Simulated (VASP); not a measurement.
Here is a VASP 6.6.1 calculation.

The input INCAR:

```
SYSTEM = Cd15InTe16
  ALGO = Normal
  EDIFF = 1E-6
  ENCUT = 400
  GGA = PE
  GGA_COMPAT = .False.
  ISIF = 2
  ISMEAR = 0
  ISPIN = 2
  LASPH = .True.
  LCHARG = .False.
  LORBIT = 11
  LREAL = Auto
  LWAVE = .False.
  MAGMOM = 0.01 0.01 0.01 0.01 0 0.01 0.01 0.01 0.01 0.01 0.01 0 0.01 0 0.01 0.16 0.01 0.01 0.05 0.01 0.01 0.05 0.05 0.01 0.01 0.01 0.01 0.05 0.01 0.01 0.01 0.01
  NBANDS = 170
  NELM = 200
  NUPDOWN = 1.0
  PREC = Accurate
  SIGMA = 0.01
```

KPOINTS

```
Automatic mesh
0
Gamma
  1 1 1
  0.25 0.25 0.25
```

File POSCAR:

```
Cd15InTe16
1.0
   -6.5562488700      6.5562488700     -6.5562488700
    6.5562488700      6.5562488700      6.5562488700
    6.5562488700     -6.5562488700     -6.5562488700
Cd In Te
15 1 16
Direct
    0.0000000000      0.0000000000      0.0000000000
    0.0000000000      0.2500000000      0.7500000000
    0.0000000000      0.5000000000      0.5000000000
    0.0000000000      0.7500000000      0.2500000000
    0.2500000000      0.0000000000      0.7500000000
    0.2500000000      0.2500000000      0.5000000000
    0.2500000000      0.7500000000      0.0000000000
    0.5000000000      0.0000000000      0.5000000000
    0.5000000000      0.2500000000      0.2500000000
    0.5000000000      0.5000000000      0.0000000000
    0.5000000000      0.7500000000      0.7500000000
    0.7500000000      0.0000000000      0.2500000000
    0.7500000000      0.2500000000      0.0000000000
    0.7500000000      0.5000000000      0.7500000000
    0.7500000000      0.7500000000      0.5000000000
    0.2500000000      0.5000000000      0.2500000000
    0.0000000000      0.0000000000      0.7500000000
    0.0000000000      0.2500000000      0.5000000000
    0.0000000000      0.5000000000      0.2500000000
    0.0000000000      0.7500000000      0.0000000000
    0.2500000000      0.0000000000      0.5000000000
    0.2500000000      0.2500000000      0.2500000000
    0.2500000000      0.5000000000      0.0000000000
    0.2500000000      0.7500000000      0.7500000000
    0.5000000000      0.0000000000      0.2500000000
    0.5000000000      0.2500000000      0.0000000000
    0.5000000000      0.5000000000      0.7500000000
    0.5000000000      0.7500000000      0.5000000000
    0.7500000000      0.0000000000      0.0000000000
    0.7500000000      0.2500000000      0.7500000000
    0.7500000000      0.5000000000      0.5000000000
    0.7500000000      0.7500000000      0.2500000000
```

Potentials or basis: VASP PAW PBE potentials, release 64 (Cd, In_d, Te).

The run is started by

```console
$ cat potpaw_PBE.64/Cd/POTCAR potpaw_PBE.64/In_d/POTCAR potpaw_PBE.64/Te/POTCAR > POTCAR
$ mpirun -np 1 vasp_std > vasp.out
```

What does it give for the pressure?

1.6 GPa.

Predict the largest force.

0.397 eV/Å.

Forces on the atoms (eV/Å):
```
Cd  -0.038 -0.038  0.034
Cd  -0.038 -0.034  0.038
Cd   0.038 -0.038 -0.034
Cd   0.038  0.034  0.038
Cd   0.000  0.000  0.000
Cd   0.034 -0.038 -0.038
Cd   0.034  0.038  0.038
Cd   0.038  0.038  0.034
Cd  -0.038  0.034 -0.038
Cd  -0.038  0.038 -0.034
Cd   0.038 -0.034 -0.038
Cd   0.000  0.000  0.000
Cd  -0.034 -0.038  0.038
Cd   0.000  0.000  0.000
Cd  -0.034  0.038 -0.038
In   0.000  0.000  0.000
Te   0.035  0.033 -0.033
Te  -0.033  0.035  0.033
Te   0.229 -0.229  0.229
Te  -0.033 -0.033 -0.035
Te  -0.035 -0.033 -0.033
Te  -0.229 -0.229 -0.229
Te  -0.229  0.229  0.229
Te  -0.035  0.033  0.033
Te  -0.033 -0.035 -0.033
Te   0.035 -0.033  0.033
Te  -0.033  0.033  0.035
Te   0.229  0.229 -0.229
Te   0.033  0.035 -0.033
Te   0.033  0.033 -0.035
Te   0.033 -0.033  0.035
Te   0.033 -0.035  0.033
```

Caveat: the k points lie up to 0.68 Å⁻¹ apart; the total moment is fixed, so each spin has its own Fermi level and the state may be an excited one.

Run time: the PBE single point behind this (32 atoms in its input) took 23 min of wall time on one MPI rank of AMD EPYC 7R13. The host was shared with other jobs, which can slow a run.
